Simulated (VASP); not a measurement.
Set up this calculation in VASP 6.6.1, as the native input.

| Item | Value |
| --- | --- |
| Task | single point |
| Functional | PBEsol |
| Dispersion | D4 |
| Potentials or basis | VASP PAW PBE potentials, release 64 (C) |
| Cutoff | 520 eV |
| k mesh | 18 × 18 × 1 |
| Occupations | gaussian, width 0.03 eV |
| Spin | no spin polarisation |
| Dipole correction | yes |
| Further INCAR settings | ALGO = Normal; EDIFF = 1e-06; NBANDS = 11; NELMDL = -8 |

The structure of C lies in POSCAR:

```
C
1.0
    2.4568680625      0.0000000000      0.0000000000
   -1.2284340313      2.1277101559      0.0000000000
    0.0000000000      0.0000000000     23.8000000000
C
2
Direct
    0.3333333333      0.6666666667      0.2941176471
    0.6666666667      0.3333333333      0.2941176471
```

These files were run (other wordings do the same):

INCAR

```
PREC = Accurate
ENCUT = 520
EDIFF = 1E-6
ISMEAR = 0
SIGMA = 0.03
LREAL = F
LASPH = T
NELM = 120
ALGO = Normal
ISIF = 2
LWAVE = F
LCHARG = F
LDIPOL = T
IDIPOL = 3
DIPOL = 0.5 0.5 0.294
GGA = PS
IVDW = 13
NBANDS = 11
GGA_COMPAT = F
NELMDL = -8
```

KPOINTS

```
Automatic mesh
0
Gamma
  18 18 1
```

Potentials or basis: VASP PAW PBE potentials, release 64 (C).

Launch:

```sh
$ cat potpaw_PBE.64/C/POTCAR > POTCAR
$ mpirun -np 1 vasp_std > vasp.out
```

Results of the run:

```json
{"Band gap on the k mesh": "zero (filled and empty bands touch)", "Dispersion energy per atom": "-0.049 eV"}
```

Run time: 61 s on 1 thread of AMD EPYC 7R13 Processor (Zen 3) (shared host), peak memory 0.2 GiB.
